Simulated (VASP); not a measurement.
A run of VASP 6.6.1:

Contents of INCAR:

```
PREC = Accurate
ENCUT = 400
EDIFF = 1E-6
ISMEAR = 0
SIGMA = 0.04
LREAL = F
LASPH = T
NELM = 120
ALGO = Normal
ISIF = 2
LWAVE = F
LCHARG = F
LDIPOL = T
IDIPOL = 3
DIPOL = 0.5 0.5 0.619
GGA = PS
IVDW = 13
NBANDS = 27
GGA_COMPAT = F
NELMDL = -8
```

The input KPOINTS:

```
Automatic mesh
0
Gamma
  12 12 1
```

The input POSCAR:

```
InSe
1.0
    3.9664110489      0.0000000000      0.0000000000
   -1.9832055244      3.4350127302      0.0000000000
    0.0000000000      0.0000000000     26.2054578467
Se In
2 2
Direct
    0.6666666667      0.0000000000      0.5152641574
    0.6666666667      0.0000000000      0.7218403734
    0.3333333333      0.3333333333      0.5668292852
    0.3333333333      0.3333333333      0.6724464940
```

Potentials or basis: VASP PAW PBE potentials, release 64 (Se, In_d).

The run is started by

```console
$ cat potpaw_PBE.64/Se/POTCAR potpaw_PBE.64/In_d/POTCAR > POTCAR
$ mpirun -np 1 vasp_std > vasp.out
```

Hardware: 1 thread of Intel Xeon 8481C, on a shared host.

Problem. Estimate the wall time of this run.

Solution. It took 3.5 min on 1 thread of Intel Xeon 8481C, on a shared host, peak memory 0.42 GiB. Counts: scf iterations 25, k points 19.
